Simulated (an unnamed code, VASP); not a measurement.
## Y2Ga: VASP beside the unnamed code

```
Y Ga
1.0
     5.43351    0.00000    0.00000
     0.00000    5.43351    0.00000
     0.00000    0.00000    5.43351
Y Ga
4 2
Direct
  0.25000 0.25000 0.25000
  0.25000 0.75000 0.75000
  0.75000 0.75000 0.25000
  0.75000 0.25000 0.75000
  0.00000 0.00000 0.00000
  0.50000 0.50000 0.50000
```

Alike in both runs: task relaxation of cell and atoms; functional PBE; k mesh 4 × 4 × 4; occupations gaussian, width 0.1 eV; no spin polarisation.

```csv
,VASP,unnamed code
version,VASP 6.6.1,unnamed code
potentials or method,"VASP PAW PBE potentials, release 64 (Y_sv, Ga_d), cutoff 500 eV","scalar-relativistic, plane waves, PAW"
valence electrons in the cell,70,70
```

VASP gave:

```
gap on the k mesh at the Fermi level, each at its own relaxed structure (eV) : none
relaxed volume (Å³/atom)                                                     : 38.85
relaxed cell length with the largest relative difference (Å)                 : 6.154
```

**Question.** What did the unnamed code give for the same quantities?

**Answer.** gap on the k mesh at the Fermi level, each at its own relaxed structure (eV): none; relaxed volume (Å³/atom): 38.44; relaxed cell length with the largest relative difference (Å): 6.132.

A gap of «none» marks a metal or a gap that the smearing closes.

Noted on VASP's run: the volume moved by over 15 %.

Time and hardware:

|  | VASP | unnamed code |
| --- | --- | --- |
| wall time | not given | 35 s |
| run on | 1 core | 1 thread |
| processor | Intel Xeon 6975P-C (Granite Rapids) | Intel Xeon Platinum 8488C (Sapphire Rapids) |
| launch command | `mpirun -np 1 vasp_std > vasp.out` | `dft run input.yaml --threads 1 --pin off --max-ram 2560MiB --backend cpu --events-out ev --progress --plain --runs-dir out` |

Each time is that of a single run on a shared host, so it is rough. The unnamed code's time covers its whole relaxation, of 6 steps. The unnamed code was a development build.
